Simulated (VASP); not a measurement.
# BN (R3m) in VASP: a series of runs, part 2 of 3

VASP 6.6.1.

## Step 4: Single point, LDA (6.19 Å³/atom)

INCAR

```
  PREC = Accurate
  ENCUT = 600
  EDIFF = 1E-6
  ISMEAR = 0
  SIGMA = 0.05
  LREAL = F
  LASPH = T
  NELM = 120
  ALGO = Normal
  ISIF = 2
  LWAVE = F
  LCHARG = F
  GGA = CA
  NBANDS = 11
  GGA_COMPAT = F
```

KPOINTS

```
regular mesh
0
Gamma
  12 12 12
```

POSCAR

```
BN
1.0
    0.0000000000      1.8863453466      1.8863453466
    1.8863453466      0.0000000000      1.8863453466
    1.7892614395      1.7892614395      0.0970839072
B N
1 1
Direct
    0.0000000000      0.0000000000      0.0000000000
    0.7500000000      0.7500000000      0.7500000000
```

Potentials or basis: VASP PAW LDA potentials, release 64 (B, N).

Launch:

```sh
> cat potpaw_LDA.64/B/POTCAR potpaw_LDA.64/N/POTCAR > POTCAR
> mpirun -np 1 vasp_std > vasp.out
```

OUTCAR:

```text
PREC = Accurate
   ENCUT = 600
   EDIFF = 1E-6
   ISMEAR = 0
   LREAL = F
   LASPH = T
   NELM = 120
   ISIF = 2
   GGA = CA

 ion  position               nearest neighbor table
   1  0.000  0.000  0.000-   2 1.51   2 1.62   2 1.62   2 1.62
   2  0.750  0.750  0.750-   1 1.51   1 1.62   1 1.62   1 1.62

  LATTYP: Found a trigonal (rhomboedric) cell.
 ALAT       =     2.5322595211
 COS(alpha) =     0.4450856131

  Lattice vectors:

 A1 = (   1.7892614395,  -0.0970839071,  -1.7892614394)
[... 522 lines left out ...]

------------------------ aborting loop because EDIFF is reached ----------------------------------------

  FORCE on cell =-STRESS in cart. coord.  units (eV):
  Direction    XX          YY          ZZ          XY          YZ          ZX
  --------------------------------------------------------------------------------------
  -------------------------------------------------------------------------------------
  Total       -1.7959871     -1.7959871     -1.7959871      1.6997417     -1.6997417     -1.6997417
  in kB     -232.2804239   -232.2804239   -232.2804239    219.8327120   -219.8327120   -219.8327120
  external PRESSURE =    -232.2804239 kB  Pullay stress =       0.0000000 kB

 VOLUME and BASIS-vectors are now :
 -----------------------------------------------------------------------------
  energy-cutoff  :      600.00
  volume of cell :       12.39
      direct lattice vectors                 reciprocal lattice vectors
     0.000000000  1.886345347  1.886345347    -0.272454391  0.257671231  0.272454391
     1.886345347  0.000000000  1.886345347     0.257671231 -0.272454391  0.272454391
     1.789261439  1.789261439  0.097083907     0.287237550  0.287237550 -0.287237550

 POSITION                                       TOTAL-FORCE (eV/Angst)
 -----------------------------------------------------------------------------------
      0.00000      0.00000      0.00000        -0.149417     -0.149417      0.149417
      2.75671      2.75671      2.90233         0.149417      0.149417     -0.149417
 -----------------------------------------------------------------------------------
    total drift:                                0.000022      0.000022     -0.000022

  FREE ENERGIE OF THE ION-ELECTRON SYSTEM (eV)
  ---------------------------------------------------
  free  energy   TOTEN  =       -19.2064526232 eV

  energy  without entropy=      -19.2064526232  energy(sigma->0) =      -19.20645262
```

OSZICAR:

```text
N       E                     dE             d eps       ncg     rms          rms(c)
DAV:   1     0.106685019537E+02    0.10669E+02   -0.53225E+03  4233   0.798E+02
DAV:   2    -0.197286133011E+02   -0.30397E+02   -0.29428E+02  5001   0.161E+02
DAV:   3    -0.202937360821E+02   -0.56512E+00   -0.56410E+00  4878   0.184E+01
DAV:   4    -0.202944084636E+02   -0.67238E-03   -0.67237E-03  4449   0.799E-01
DAV:   5    -0.202944091676E+02   -0.70401E-06   -0.70401E-06  4752   0.245E-02    0.634E+00
DAV:   6    -0.193341200300E+02    0.96029E+00   -0.34549E+00  4251   0.102E+01    0.296E+00
DAV:   7    -0.192378025579E+02    0.96317E-01   -0.74000E-02  4836   0.235E+00    0.172E+00
DAV:   8    -0.192066365240E+02    0.31166E-01   -0.44698E-02  4635   0.146E+00    0.167E-01
DAV:   9    -0.192064712656E+02    0.16526E-03   -0.13245E-03  4515   0.310E-01    0.824E-02
DAV:  10    -0.192064522626E+02    0.19003E-04   -0.74746E-05  4715   0.747E-02    0.161E-02
DAV:  11    -0.192064526232E+02   -0.36053E-06   -0.21290E-06  3779   0.118E-02
   1 F= -.19206453E+02 E0= -.19206453E+02  d E =-.219233E-11
```

stdout:

```text
POSCAR found type information on POSCAR B N
 POSCAR found :  2 types and       2 ions
 scaLAPACK will be used
 LDA part: xc-table for (Slater(with rela. corr.)+CA(PZ))
 , standard interpolation
 POSCAR, INCAR and KPOINTS ok, starting setup
 FFT: planning ... GRIDC
 FFT: planning ... GRID_SOFT
 FFT: planning ... GRID
 WAVECAR not read
 entering main loop
```

It took 12 s on 1 thread of Intel Xeon Platinum 8375C at 2.90GHz (Ice Lake), shared host; peak memory 0.14 GiB.

What came out:

| Item | Value |
| --- | --- |
| Free energy | -19.2065 eV |
| Pressure | -23.2 GPa |
| Largest force | 0.259 eV/Å |
| Band gap on the k mesh | 4.08 eV (least direct gap 7.75 eV) |

Forces in eV/Å, atoms in the order of the input:
```
B   -0.149 -0.149  0.149
N    0.149  0.149 -0.149
```

Caveat: the cell stands under tension.

## Step 5: Single point, LDA (6.42 Å³/atom)

This run uses another cell than the first one, of 6.42 Å³/atom.

INCAR

```
PREC     = Accurate       # precision mode
ENCUT    = 600            # plane-wave cutoff, eV
EDIFF    = 1E-6           # SCF threshold, eV
ISMEAR   = 0              # smearing method
SIGMA    = 0.05           # smearing width, eV
LREAL    = F              # projectors in reciprocal space
LASPH    = T              # aspherical terms in the spheres
NELM     = 120            # most SCF steps
ALGO     = Normal         # electronic algorithm
ISIF     = 2              # what is computed and relaxed
LWAVE    = F              # write WAVECAR
LCHARG   = F              # write CHGCAR
GGA      = CA             # functional
NBANDS   = 11             # bands
GGA_COMPAT= F
```

KPOINTS

```
Automatic mesh
0
Gamma
  12 12 12
```

POSCAR

```
BN
1.0
    0.0000000000      1.8342207447      1.8342207447
    1.8342207447      0.0000000000      1.8342207447
    1.8843561117      1.8843561117     -0.0501353670
B N
1 1
Direct
    0.0000000000      0.0000000000      0.0000000000
    0.7500000000      0.7500000000      0.7500000000
```

Potentials or basis: VASP PAW LDA potentials, release 64 (B, N).

Launch:

```sh
> cat potpaw_LDA.64/B/POTCAR potpaw_LDA.64/N/POTCAR > POTCAR
> mpirun -np 1 vasp_std > vasp.out
```

OUTCAR:

```text
PREC = Accurate
   ENCUT = 600
   EDIFF = 1E-6
   ISMEAR = 0
   LREAL = F
   LASPH = T
   NELM = 120
   ISIF = 2
   GGA = CA

 ion  position               nearest neighbor table
   1  0.000  0.000  0.000-   2 1.60   2 1.60   2 1.60   2 1.65
   2  0.750  0.750  0.750-   1 1.60   1 1.60   1 1.60   1 1.65

  LATTYP: Found a trigonal (rhomboedric) cell.
 ALAT       =     2.6653535350
 COS(alpha) =     0.5264197777

  Lattice vectors:

 A1 = (   1.8843561117,   0.0501353670,  -1.8843561117)
 A2 = (   0.0501353670,   1.8843561117,  -1.8843561117)
 A3 = (   1.8843561117,   1.8843561117,  -0.0501353670)

Analysis of symmetry for initial positions (statically):
=====================================================================
 Subroutine PRICEL returns:
 Original cell was already a primitive cell.

 Routine SETGRP: Setting up the symmetry group for a
 trigonal (rhombohedral) supercell.

 Subroutine GETGRP returns: Found  6 space group operations
 (whereof  6 operations were pure point group operations)
 out of a pool of 12 trial point group operations.

The static configuration has the point symmetry C_3v.

Analysis of symmetry for dynamics (positions and initial velocities):
=====================================================================
 Subroutine PRICEL returns:
 Original cell was already a primitive cell.

 Routine SETGRP: Setting up the symmetry group for a
 trigonal (rhombohedral) supercell.

 Subroutine GETGRP returns: Found  6 space group operations
 (whereof  6 operations were pure point group operations)
 out of a pool of 12 trial point group operations.

The dynamic configuration has the point symmetry C_3v.

 Subroutine INISYM returns: Found  6 space group operations
 (whereof  6 operations are pure point group operations),
 and found     1 'primitive' translations

----------------------------------------------------------------------------------------

                                     Primitive cell

  volume of cell :      12.8480

  direct lattice vectors                    reciprocal lattice vectors
     0.000000000  1.834220745  1.834220745    -0.269016584  0.276174066  0.269016584
     1.834220745  0.000000000  1.834220745     0.276174066 -0.269016584  0.269016584
     1.884356112  1.884356112 -0.050135367     0.261859102  0.261859102 -0.261859102

  length of vectors
     2.593979854  2.593979854  2.665353535     0.470119091  0.470119091  0.453553269

  position of ions in fractional coordinates (direct lattice)
     0.000000000  0.000000000  0.000000000
     0.750000000  0.750000000  0.750000000

  ion indices of the primitive-cell ions
   primitive index   ion index
                 1           1
                 2           2

----------------------------------------------------------------------------------------

 KPOINTS: Automatic mesh

Automatic generation of k-mesh.
 Grid dimensions read from file:
 generate k-points for:   12   12   12

[... 21 lines left out ...]
  0.083333  0.000000  0.000000      6.000000
  0.166667  0.000000  0.000000      6.000000
  0.250000  0.000000  0.000000      6.000000
  0.333333  0.000000 -0.000000      6.000000
  0.416667  0.000000  0.000000      6.000000
[... 16 lines left out ...]
  0.500000  0.166667 -0.000000     12.000000
 -0.416667  0.166667 -0.000000     12.000000
 [... further k-points ...]
   k-points           NKPTS =    189   k-points in BZ     NKDIM =    189   number of bands    NBANDS=     11
   number of dos      NEDOS =    301   number of ions     NIONS =      2
   total plane-waves  NPLWV =  13824
   dimension x,y,z NGX =    24 NGY =   24 NGZ =   24
   dimension x,y,z NGXF=    48 NGYF=   48 NGZF=   48
   ions per type =               1   1
   NGX,Y,Z   is equivalent  to a cutoff of  15.38, 15.38, 14.97 a.u.
   NGXF,Y,Z  is equivalent  to a cutoff of  30.76, 30.76, 29.94 a.u.
 SYSTEM =  unknown system
   PREC   = accura    normal or accurate (medium, high low for compatibility)
   ISTART =      0    job   : 0-new  1-cont  2-samecut
   ICHARG =      2    charge: 1-file 2-atom 10-const
   ISPIN  =      1    spin polarized calculation?
   LNONCOLLINEAR =      F non collinear calculations
   LSORBIT =      F    spin-orbit coupling
   LASPH  =      T    aspherical Exc in radial PAW
   ENCUT  =  600.0 eV  44.10 Ry    6.64 a.u.   5.18  5.18  5.32*2*pi/ulx,y,z
   NELM   =    120;   NELMIN=  2; NELMDL= -5     # of ELM steps
   EDIFF  = 0.1E-05   stopping-criterion for ELM
   LREAL  =      F    real-space projection
   EDIFFG = 0.1E-04   stopping-criterion for IOM
   NSW    =      0    number of steps for IOM
   IBRION =     -1    ionic relax: 0-MD 1-quasi-New 2-CG
   NFREE  =      0    steps in history (QN), initial steepest desc. (CG)
   ISIF   =      2    stress and relaxation
   ISYM   =      2    0-nonsym 1-usesym 2-fastsym
   POTIM  = 0.5000    time-step for ionic-motion
   TEBEG  =    0.0;   TEEND  =   0.0 temperature during run
   PSTRESS=    0.0 pullay stress
   NELECT =       8.0000    total number of electrons
   NUPDOWN=      -1.0000    fix difference up-down
   EMIN   =  10.00;   EMAX   =-10.00  energy-range for DOS
   EFERMI =   0.00;   METHOD = LEGACY
   ISMEAR =     0;   SIGMA  =   0.05  broadening in eV -4-tet -1-fermi 0-gaus
   EFERMI_NEDOS =   21; number of points for ismear=-14 and -15
   IALGO  =     38    algorithm
   IMIX   =      4    mixing-type and parameters
     AMIX     =   0.40;   BMIX     =  1.00
     AMIX_MAG =   1.60;   BMIX_MAG =  1.00
  volume/ion in A,a.u.               =       6.42        43.35
  Fermi-wavevector in a.u.,A,eV,Ry     =   1.397954  2.641751 26.589543  1.954276
  Thomas-Fermi vector in A             =   2.521160
   LORBIT       =      0    0 simple, 1 ext, 2 COOP (PROOUT), +10 PAW based schemes
   GGA     = CA    functional components
   LHFCALC =     F    Hartree Fock is set to
   AEXX    =    0.0000 exact exchange contribution
   IVDW    =     0    specifies the selected vdW correction
   LEPSILON=     F    determine dielectric tensor
   LRPA    =     F    only Hartree local field effects (RPA)
 non-spin polarized calculation
 Gauss-broadening in eV      SIGMA  =   0.05
  energy-cutoff  :      600.00
  volume of cell :       12.85
 maximum number of plane-waves:       440
 NGX is ok and might be reduce to    24

 number of electron       8.0000000 magnetization

 Free energy of the ion-electron system (eV)
  ---------------------------------------------------
  ext. energy  EPLUGINS =         0.00000000
  ---------------------------------------------------
  free energy    TOTEN  =       -19.22128650 eV

  energy without entropy =      -19.22128650  energy(sigma->0) =      -19.22128650

 E-fermi :   6.6150     XC(G=0): -12.7040

 val. band max:        6.4220692299   @ k =   0.0000   0.0000   0.0000
 cond. band min:      10.5724724324   @ k =   0.5000   0.5000  -0.0000
 fundamental gap:      4.1504032026
 Fermi energy:         6.6150397074

 k-point     1 :       0.0000    0.0000    0.0000
  band No.  band energies     occupation
      1     -12.7823      2.00000
      2       6.2541      2.00000
      3       6.4221      2.00000
      4       6.4221      2.00000
      5      13.6117      0.00000
      6      14.9972      0.00000
      7      14.9972      0.00000
      8      15.9035      0.00000
      9      29.3079      0.00000
     10      33.0245      0.00000
     11      33.1674      0.00000
[... 309 lines left out ...]
 k-point    24 :      -0.4167    0.1667   -0.0000
  band No.  band energies     occupation
      1      -8.4367      2.00000
      2      -2.9365      2.00000
      3       2.4739      2.00000
      4       3.9047      2.00000
      5      14.8337      0.00000
      6      17.1756      0.00000
      7      17.9161      0.00000
      8      21.0456      0.00000
      9      26.2218      0.00000
     10      30.1181      0.00000
     11      31.3092      0.00000

 [... further k-points ...]

------------------------ aborting loop because EDIFF is reached ----------------------------------------

  FORCE on cell =-STRESS in cart. coord.  units (eV):
  Direction    XX          YY          ZZ          XY          YZ          ZX
  --------------------------------------------------------------------------------------
  -------------------------------------------------------------------------------------
  Total       -2.8738698     -2.8738698     -2.8738698     -0.7514184      0.7514184      0.7514184
  in kB     -358.3786577   -358.3786577   -358.3786577    -93.7037347     93.7037347     93.7037347
  external PRESSURE =    -358.3786577 kB  Pullay stress =       0.0000000 kB

 VOLUME and BASIS-vectors are now :
 -----------------------------------------------------------------------------
  energy-cutoff  :      600.00
  volume of cell :       12.85
      direct lattice vectors                 reciprocal lattice vectors
     0.000000000  1.834220745  1.834220745    -0.269016584  0.276174066  0.269016584
     1.834220745  0.000000000  1.834220745     0.276174066 -0.269016584  0.269016584
     1.884356112  1.884356112 -0.050135367     0.261859102  0.261859102 -0.261859102

 POSITION                                       TOTAL-FORCE (eV/Angst)
 -----------------------------------------------------------------------------------
      0.00000      0.00000      0.00000        -0.099828     -0.099828      0.099828
      2.78893      2.78893      2.71373         0.099828      0.099828     -0.099828
 -----------------------------------------------------------------------------------
    total drift:                               -0.000059     -0.000059      0.000059

  FREE ENERGIE OF THE ION-ELECTRON SYSTEM (eV)
  ---------------------------------------------------
  free  energy   TOTEN  =       -19.2212864980 eV

  energy  without entropy=      -19.2212864980  energy(sigma->0) =      -19.22128650
```

Run time: 16 s. Hardware: 1 thread of Intel Xeon Platinum 8375C at 2.90GHz (Ice Lake), shared host; peak memory 0.14 GiB.

What came out:

| Property | Result |
| --- | --- |
| Free energy | -19.2213 eV |
| Pressure | -35.8 GPa |
| Largest force | 0.173 eV/Å |
| Band gap on the k mesh | 4.15 eV (least direct gap 7.19 eV) |

Forces on the atoms (eV/Å):
```
B   -0.100 -0.100  0.100
N    0.100  0.100 -0.100
```

Caveat: the cell stands under tension.

(Part 2 of 3 ends here.)
